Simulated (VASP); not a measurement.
# CaB6 (Pm-3m) in VASP: further runs

The runs below take CaB6 through relaxation of the atoms, with PBE.

Everything below comes from runs of VASP 6.6.1. Logs are shortened: lines on timing, memory, paths and dates and some standing lists are left out, and cuts for length are marked.

## 1. The cell of the first run

Symmetry: Pm-3m, No. 221, cubic system. Conventional cell: a = 4.020 Å, b = 4.020 Å, c = 4.020 Å, α = 90.00°, β = 90.00°, γ = 90.00°. Ca (site symmetry m-3m) has 24 B at 2.95 Å and 6 Ca at 4.02 Å within 4.1 Å. Within 2.1 Å of B (site symmetry 4mm) lie 5 B at 1.61 to 1.70 Å.

## 2. Relaxation of the atoms, PBE (9.28 Å³/atom)

File INCAR:

```
PREC = Accurate
ENCUT = 520
EDIFF = 1E-7
ISMEAR = 0
SIGMA = 0.01
LREAL = F
LASPH = T
NELM = 80
ALGO = Normal
ISIF = 2
LWAVE = F
LCHARG = F
GGA = PE
IBRION = 2
NSW = 50
EDIFFG = -0.01
```

File KPOINTS:

```
Automatic mesh
0
Gamma
  8 8 8
```

File POSCAR:

```
CaB6
1.0
    4.0195484151      0.0000000000      0.0000000000
    0.0000000000      4.0195484151      0.0000000000
    0.0000000000      0.0000000000      4.0195484151
Ca B
1 6
Direct
    0.0000000000      0.0000000000      0.0000000000
    0.2007550526      0.5000000000      0.5000000000
    0.5000000000      0.2007550526      0.5000000000
    0.7992449474      0.5000000000      0.5000000000
    0.5000000000      0.7992449474      0.5000000000
    0.5000000000      0.5000000000      0.2007550526
    0.5000000000      0.5000000000      0.7992449474
```

Potentials or basis: VASP PAW PBE potentials, release 64 (Ca_sv, B).

Run with:

```console
$ cat potpaw_PBE.64/Ca_sv/POTCAR potpaw_PBE.64/B/POTCAR > POTCAR
$ mpirun -np 1 vasp_std > vasp.out
```

OUTCAR:

```text
PREC = Accurate
   ENCUT = 520
   EDIFF = 1E-7
   ISMEAR = 0
   LREAL = F
   LASPH = T
   NELM = 80
   ISIF = 2
   GGA = PE
   IBRION = 2
   NSW = 50
   EDIFFG = -0.01

 ion  position               nearest neighbor table
   1  0.000  0.000  0.000-
   2  0.201  0.500  0.500-   4 1.61   3 1.70   5 1.70   6 1.70   7 1.70
   3  0.500  0.201  0.500-   5 1.61   4 1.70   2 1.70   6 1.70   7 1.70
   4  0.799  0.500  0.500-   2 1.61   3 1.70   5 1.70   6 1.70   7 1.70
   5  0.500  0.799  0.500-   3 1.61   2 1.70   4 1.70   6 1.70   7 1.70
   6  0.500  0.500  0.201-   7 1.61   3 1.70   4 1.70   5 1.70   2 1.70
   7  0.500  0.500  0.799-   6 1.61   3 1.70   4 1.70   5 1.70   2 1.70

  LATTYP: Found a simple cubic cell.
 ALAT       =     4.0195484151

  Lattice vectors:

 A1 = (   4.0195484151,   0.0000000000,   0.0000000000)
 A2 = (   0.0000000000,   4.0195484151,   0.0000000000)
 A3 = (   0.0000000000,   0.0000000000,   4.0195484151)

Analysis of symmetry for initial positions (statically):
=====================================================================
 Subroutine PRICEL returns:
 Original cell was already a primitive cell.

 Routine SETGRP: Setting up the symmetry group for a
 simple cubic supercell.

 Subroutine GETGRP returns: Found 48 space group operations
 (whereof 48 operations were pure point group operations)
 out of a pool of 48 trial point group operations.

The static configuration has the point symmetry O_h .

Analysis of symmetry for dynamics (positions and initial velocities):
=====================================================================
 Subroutine PRICEL returns:
 Original cell was already a primitive cell.

 Routine SETGRP: Setting up the symmetry group for a
 simple cubic supercell.

 Subroutine GETGRP returns: Found 48 space group operations
 (whereof 48 operations were pure point group operations)
 out of a pool of 48 trial point group operations.

The dynamic configuration has the point symmetry O_h .

 Subroutine INISYM returns: Found 48 space group operations
 (whereof 48 operations are pure point group operations),
 and found     1 'primitive' translations

----------------------------------------------------------------------------------------

                                     Primitive cell

  volume of cell :      64.9429

  direct lattice vectors                    reciprocal lattice vectors
     4.019548415  0.000000000  0.000000000     0.248784166  0.000000000  0.000000000
     0.000000000  4.019548415  0.000000000     0.000000000  0.248784166  0.000000000
     0.000000000  0.000000000  4.019548415     0.000000000  0.000000000  0.248784166

  length of vectors
     4.019548415  4.019548415  4.019548415     0.248784166  0.248784166  0.248784166

  position of ions in fractional coordinates (direct lattice)
     0.000000000  0.000000000  0.000000000
     0.200755053  0.500000000  0.500000000
     0.500000000  0.200755053  0.500000000
     0.799244947  0.500000000  0.500000000
     0.500000000  0.799244947  0.500000000
     0.500000000  0.500000000  0.200755053
     0.500000000  0.500000000  0.799244947

  ion indices of the primitive-cell ions
   primitive index   ion index
                 1           1
                 2           2
                 3           3
                 4           4
                 5           5
                 6           6
                 7           7

----------------------------------------------------------------------------------------

 KPOINTS: Automatic mesh

Automatic generation of k-mesh.
 Grid dimensions read from file:
 generate k-points for:    8    8    8

 Generating k-lattice:

  Cartesian coordinates                     Fractional coordinates (reciprocal lattice)
     0.031098021  0.000000000  0.000000000     0.125000000  0.000000000  0.000000000
     0.000000000  0.031098021  0.000000000     0.000000000  0.125000000  0.000000000
     0.000000000  0.000000000  0.031098021     0.000000000  0.000000000  0.125000000

  Length of vectors
     0.031098021  0.031098021  0.031098021

  Shift w.r.t. Gamma in fractional coordinates (k-lattice)
     0.000000000  0.000000000  0.000000000

 Subroutine IBZKPT returns following result:
 ===========================================

 Found     35 irreducible k-points:

 Following reciprocal coordinates:
            Coordinates               Weight
  0.000000  0.000000  0.000000      1.000000
  0.125000  0.000000  0.000000      6.000000
  0.250000  0.000000  0.000000      6.000000
  0.375000  0.000000  0.000000      6.000000
  0.500000  0.000000  0.000000      3.000000
  0.125000  0.125000  0.000000     12.000000
[... 16 lines left out ...]
  0.375000  0.375000  0.125000     24.000000
  0.500000  0.375000  0.125000     24.000000
 [... further k-points ...]
   k-points           NKPTS =     35   k-points in BZ     NKDIM =     35   number of bands    NBANDS=     18
   number of dos      NEDOS =    301   number of ions     NIONS =      7
   total plane-waves  NPLWV =  27000
   dimension x,y,z NGX =    30 NGY =   30 NGZ =   30
   dimension x,y,z NGXF=    60 NGYF=   60 NGZF=   60
   ions per type =               1   6
   NGX,Y,Z   is equivalent  to a cutoff of  12.41, 12.41, 12.41 a.u.
   NGXF,Y,Z  is equivalent  to a cutoff of  24.82, 24.82, 24.82 a.u.
 SYSTEM =  unknown system
   PREC   = accura    normal or accurate (medium, high low for compatibility)
   ISTART =      0    job   : 0-new  1-cont  2-samecut
   ICHARG =      2    charge: 1-file 2-atom 10-const
   ISPIN  =      1    spin polarized calculation?
   LNONCOLLINEAR =      F non collinear calculations
   LSORBIT =      F    spin-orbit coupling
   LASPH  =      T    aspherical Exc in radial PAW
   ENCUT  =  520.0 eV  38.22 Ry    6.18 a.u.   7.47  7.47  7.47*2*pi/ulx,y,z
   NELM   =     80;   NELMIN=  2; NELMDL= -5     # of ELM steps
   EDIFF  = 0.1E-06   stopping-criterion for ELM
   LREAL  =      F    real-space projection
   EDIFFG = -.1E-01   stopping-criterion for IOM
   NSW    =     50    number of steps for IOM
   IBRION =      2    ionic relax: 0-MD 1-quasi-New 2-CG
   NFREE  =      1    steps in history (QN), initial steepest desc. (CG)
   ISIF   =      2    stress and relaxation
   ISYM   =      2    0-nonsym 1-usesym 2-fastsym
   POTIM  = 0.5000    time-step for ionic-motion
   TEBEG  =    0.0;   TEEND  =   0.0 temperature during run
   PSTRESS=    0.0 pullay stress
   NELECT =      28.0000    total number of electrons
   NUPDOWN=      -1.0000    fix difference up-down
   EMIN   =  10.00;   EMAX   =-10.00  energy-range for DOS
   EFERMI =   0.00;   METHOD = LEGACY
   ISMEAR =     0;   SIGMA  =   0.01  broadening in eV -4-tet -1-fermi 0-gaus
   EFERMI_NEDOS =   21; number of points for ismear=-14 and -15
   IALGO  =     38    algorithm
   IMIX   =      4    mixing-type and parameters
     AMIX     =   0.40;   BMIX     =  1.00
     AMIX_MAG =   1.60;   BMIX_MAG =  1.00
  volume/ion in A,a.u.               =       9.28        62.61
  Fermi-wavevector in a.u.,A,eV,Ry     =   1.236755  2.337128 20.810958  1.529562
  Thomas-Fermi vector in A             =   2.371350
   LORBIT       =      0    0 simple, 1 ext, 2 COOP (PROOUT), +10 PAW based schemes
   GGA     = PE    functional components
   LHFCALC =     F    Hartree Fock is set to
   AEXX    =    0.0000 exact exchange contribution
   IVDW    =     0    specifies the selected vdW correction
   LEPSILON=     F    determine dielectric tensor
   LRPA    =     F    only Hartree local field effects (RPA)
 conjugate gradient relaxation of ions
 non-spin polarized calculation
 Gauss-broadening in eV      SIGMA  =   0.01
  energy-cutoff  :      520.00
  volume of cell :       64.94
 maximum number of plane-waves:      1775
 NGX is ok and might be reduce to    30

--------------------------------------- Ionic step        1  -------------------------------------------

 number of electron      27.9999996 magnetization

 Free energy of the ion-electron system (eV)
  ---------------------------------------------------
  ext. energy  EPLUGINS =         0.00000000
  ---------------------------------------------------
  free energy    TOTEN  =       -44.69539747 eV

  energy without entropy =      -44.69530020  energy(sigma->0) =      -44.69534883

------------------------ aborting loop because EDIFF is reached ----------------------------------------

  FORCE on cell =-STRESS in cart. coord.  units (eV):
  Direction    XX          YY          ZZ          XY          YZ          ZX
  --------------------------------------------------------------------------------------
  -------------------------------------------------------------------------------------
  Total        6.8726478      6.8726478      6.8726478     -0.0000000     -0.0000000     -0.0000000
  in kB      169.5519842    169.5519842    169.5519842     -0.0000000     -0.0000000     -0.0000000
  external PRESSURE =     169.5519842 kB  Pullay stress =       0.0000000 kB
[... 67 lines left out ...]
  energy  without entropy=      -44.6788208989  energy(sigma->0) =      -44.67882090

--------------------------------------- Ionic step        3  -------------------------------------------

 number of electron      27.9999996 magnetization

 Free energy of the ion-electron system (eV)
  ---------------------------------------------------
  ext. energy  EPLUGINS =         0.00000000
  ---------------------------------------------------
  free energy    TOTEN  =       -44.69770581 eV

  energy without entropy =      -44.69770580  energy(sigma->0) =      -44.69770581

 E-fermi :   5.3160     XC(G=0): -10.9670

 val. band max:        5.2848133915   @ k =   0.3750   0.0000   0.0000
 cond. band min:       5.3472625280   @ k =   0.3750   0.0000   0.0000
 fundamental gap:      0.0624491365
 Fermi energy:         5.3160379003

 k-point     1 :       0.0000    0.0000    0.0000
  band No.  band energies     occupation
      1     -35.5214      2.00000
      2     -16.5299      2.00000
      3     -16.5299      2.00000
      4     -16.5299      2.00000
      5      -9.7148      2.00000
      6      -2.0209      2.00000
[... 10 lines left out ...]
     17       8.1527      0.00000
     18       8.8616      0.00000
[... 466 lines left out ...]
      2     -16.6010      2.00000
      3     -16.5863      2.00000
      4     -16.5218      2.00000
      5      -9.0536      2.00000
      6      -3.8804      2.00000
[... 10 lines left out ...]
     17       9.9583      0.00000
     18      10.2862      0.00000

 [... further k-points ...]

------------------------ aborting loop because EDIFF is reached ----------------------------------------

  FORCE on cell =-STRESS in cart. coord.  units (eV):
  Direction    XX          YY          ZZ          XY          YZ          ZX
  --------------------------------------------------------------------------------------
  -------------------------------------------------------------------------------------
  Total        6.7748773      6.7748773      6.7748773      0.0000000     -0.0000000      0.0000000
  in kB      167.1399336    167.1399336    167.1399336      0.0000000     -0.0000000      0.0000000
  external PRESSURE =     167.1399336 kB  Pullay stress =       0.0000000 kB
[... 22 lines left out ...]
  FREE ENERGIE OF THE ION-ELECTRON SYSTEM (eV)
  ---------------------------------------------------
  free  energy   TOTEN  =       -44.6977058094 eV

  energy  without entropy=      -44.6977058017  energy(sigma->0) =      -44.69770581

 reached required accuracy - stopping structural energy minimisation
```

It took 42 s on 1 thread of AMD EPYC 9R45 (Zen 5), shared host; peak memory 0.16 GiB.

What came out:

- Free energy: -44.6977 eV
- Energy gained by relaxing: 0.3 meV/atom
- Ionic steps: 3
- Pressure after relaxing: 16.7 GPa
- Largest force after relaxing: 0.003 eV/Å
- Band gap on the k mesh: 0.06 eV

Forces in eV/Å, atoms in the order of the input:
```
Ca   0.000  0.000  0.000
B   -0.003  0.000  0.000
B    0.000 -0.003  0.000
B    0.003  0.000  0.000
B    0.000  0.003  0.000
B    0.000  0.000 -0.003
B    0.000  0.000  0.003
```

The path:
```csv
step,energy change (eV),largest force (eV/Å),pressure (GPa)
1,0.0000,0.2421,16.96
2,0.0166,0.7316,16.19
3,-0.0023,0.0033,16.71
```

Final structure:
```
Ca B
1.0
     4.01955    0.00000    0.00000
     0.00000    4.01955    0.00000
     0.00000    0.00000    4.01955
Ca B
1 6
Direct
  0.00000 0.00000 0.00000
  0.20000 0.50000 0.50000
  0.50000 0.20000 0.50000
  0.80000 0.50000 0.50000
  0.50000 0.80000 0.50000
  0.50000 0.50000 0.20000
  0.50000 0.50000 0.80000
```

Levels at points of the mesh, in eV from the valence-band top:
```
           k point  band 12  band 13  band 14  band 15  band 16  band 17
(0.00, 0.00, 0.00)    -0.31    -0.31    -0.31     2.87     2.87     2.87
(0.50, 0.00, 0.00)    -2.54    -1.88    -0.28     0.14     3.42     3.42
(0.50, 0.50, 0.00)    -2.93    -1.55    -1.55     3.26     3.26     4.35
(0.50, 0.50, 0.50)    -1.11    -1.11    -1.11     4.71     5.13     5.13
```

A k mesh can miss the band edges.

## 3. Relaxation of the atoms, PBE (9.58 Å³/atom)

This run uses another cell than the first one, of 9.58 Å³/atom.

File INCAR:

```
PREC = Accurate
ENCUT = 520
EDIFF = 1E-6
ISMEAR = 0
SIGMA = 0.01
LREAL = False
LASPH = True
NELM = 80
ALGO = Normal
ISIF = 2
LWAVE = False
LCHARG = False
GGA = PE
IBRION = 2
NSW = 50
EDIFFG = -0.01
```

KPOINTS is that of step 2.

File POSCAR:

```
CaB6
1.0
    4.0632425819      0.0000000000      0.0000000000
    0.0000000000      4.0632425819      0.0000000000
    0.0000000000      0.0000000000      4.0632425819
Ca B
1 6
Direct
    0.0000000000      0.0000000000      0.0000000000
    0.2012624141      0.5000000000      0.5000000000
    0.5000000000      0.2012624141      0.5000000000
    0.7987375859      0.5000000000      0.5000000000
    0.5000000000      0.7987375859      0.5000000000
    0.5000000000      0.5000000000      0.2012624141
    0.5000000000      0.5000000000      0.7987375859
```

Potentials or basis: VASP PAW PBE potentials, release 64 (Ca_sv, B).

Run with:

```console
$ cat potpaw_PBE.64/Ca_sv/POTCAR potpaw_PBE.64/B/POTCAR > POTCAR
$ mpirun -np 1 vasp_std > vasp.out
```

Run time: 42 s. Hardware: 1 thread of AMD EPYC 9R45 (Zen 5), shared host; peak memory 0.16 GiB.

It converged, with:

```yaml
Free_energy: -44.8793 eV
Energy_gained_by_relaxing: 0.2 meV/atom
Ionic_steps: 4
Pressure_after_relaxing: 10.5 GPa
Band_gap_on_the_k_mesh: 0.02 eV
```

Forces on the atoms (eV/Å):
```
Ca   0.000  0.000  0.000
B    0.003  0.000  0.000
B    0.000  0.003  0.000
B   -0.003  0.000  0.000
B    0.000 -0.003  0.000
B    0.000  0.000  0.003
B    0.000  0.000 -0.003
```

The path:
```csv
step,energy change (eV),largest force (eV/Å),pressure (GPa)
1,0.0000,0.1788,10.64
2,0.0060,0.4211,9.99
3,-0.0013,0.0155,10.44
4,-0.0013,0.0028,10.45
```

Final structure:
```cif
data_structure
_symmetry_space_group_name_H-M 'P 1'
_symmetry_Int_Tables_number 1
_cell_length_a 4.0632
_cell_length_b 4.0632
_cell_length_c 4.0632
_cell_angle_alpha 90.000
_cell_angle_beta 90.000
_cell_angle_gamma 90.000
_cell_volume 67.08
loop_
_atom_site_label
_atom_site_type_symbol
_atom_site_fract_x
_atom_site_fract_y
_atom_site_fract_z
_atom_site_occupancy
Ca1 Ca 0.00000 0.00000 0.00000 1
B1 B 0.20066 0.50000 0.50000 1
B2 B 0.50000 0.20066 0.50000 1
B3 B 0.79934 0.50000 0.50000 1
B4 B 0.50000 0.79934 0.50000 1
B5 B 0.50000 0.50000 0.20066 1
B6 B 0.50000 0.50000 0.79934 1
```

Levels at points of the mesh, in eV from the valence-band top:
```tsv
k point	band 12	band 13	band 14	band 15	band 16	band 17
(0.00, 0.00, 0.00)	-0.36	-0.36	-0.36	2.82	2.82	2.82
(0.50, 0.00, 0.00)	-2.52	-1.89	-0.25	0.07	3.30	3.30
(0.50, 0.50, 0.00)	-2.89	-1.56	-1.56	3.15	3.15	4.19
(0.50, 0.50, 0.50)	-1.14	-1.14	-1.14	4.50	4.93	4.94
```

A k mesh can miss the band edges.
